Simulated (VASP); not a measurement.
**Sc3Cu: relaxation of cell and atoms with PBE**

The system is Sc3Cu.

```
Sc Cu
1.0
    -1.99552    1.99552    4.45753
     1.99552   -1.99552    4.45753
     1.99552    1.99552   -4.45753
Sc Cu
3 1
Direct
  0.50000 0.50000 0.00000
  0.25000 0.75000 0.50000
  0.75000 0.25000 0.50000
  0.00000 0.00000 0.00000
```

```
Program                : VASP 6.6.1
Task                   : relaxation of cell and atoms
Functional             : PBE
Potentials or basis    : VASP PAW PBE potentials, release 64 (Sc_sv, Cu)
Cutoff                 : 600 eV
k mesh                 : 6 × 6 × 6
Occupations            : gaussian, width 0.1 eV
Spin                   : no spin polarisation
Dipole correction      : no
Further INCAR settings : ALGO = Fast; EDIFF = 1e-07; IBRION = 2; EDIFFG = -0.04; NSW = 90; ISIF = 3
```

The relaxed volume is 20.91 Å³/atom and the relaxed cell is a = 5.687 Å, b = 5.687 Å, c = 5.687 Å, α = 137.29°, β = 137.29°, γ = 62.00°. The space group after relaxing (to 0.1 Å) is I4/mmm (No. 139) and the energy gained by relaxing is 106.8 meV/atom. The ionic steps are 8 and the pressure after relaxing is -0.2 GPa. The band gap on the k mesh is zero (bands 22 and 23 overlap by 0.20 eV).

Stress tensor (GPa, compression positive):
```
-0.26  0.00  0.00
 0.00 -0.26  0.00
 0.00  0.00 -0.13
```

The path:
```csv
step,energy change (eV),largest force (eV/Å),pressure (GPa),volume (Å³)
1,0.0000,0.0000,12.18,71.00
2,-0.3993,0.0000,-1.69,85.79
3,-0.4134,0.0000,0.02,83.13
4,-0.4133,0.0000,-0.12,83.38
5,-0.4154,0.0000,-0.14,83.42
6,-0.4212,0.0000,-0.16,83.52
7,-0.4270,0.0000,-0.25,83.67
8,-0.4271,0.0000,-0.22,83.65
```

Final structure:
```
CELL_PARAMETERS angstrom
-2.07115 2.07115 4.87494
2.07115 -2.07115 4.87494
2.07115 2.07115 -4.87494
ATOMIC_POSITIONS crystal
Sc 0.50000 0.50000 0.00000
Sc 0.25000 0.75000 0.50000
Sc 0.75000 0.25000 0.50000
Cu 0.00000 0.00000 0.00000
```

Levels at points of the mesh, in eV from the Fermi level:
| k point | band 18 | band 19 | band 20 | band 21 | band 22 | band 23 | band 24 | band 25 | band 26 |
| --- | --- | --- | --- | --- | --- | --- | --- | --- | --- |
| (0.00, 0.00, 0.00) | -2.75 | -1.39 | -1.27 | -0.11 | 0.18 | 0.18 | 0.57 | 1.04 | 1.28 |
| (0.50, 0.00, 0.00) | -2.74 | -2.54 | -1.30 | -0.39 | -0.36 | 0.18 | 0.52 | 1.40 | 1.58 |
| (0.50, 0.50, 0.00) | -2.62 | -1.69 | -0.94 | -0.60 | -0.48 | 0.05 | 0.50 | 0.51 | 1.08 |
| (0.50, 0.50, 0.50) | -2.86 | -2.86 | -1.57 | -0.08 | 0.14 | 0.14 | 0.35 | 0.91 | 2.45 |

Run time: 8.5 min on 1 thread of Intel(R) Xeon(R) 6975P-C (Granite Rapids), with other jobs on the host, peak memory 0.31 GiB.

Caveat: the volume moved by over 15 % at a fixed basis, so the end points are rough.
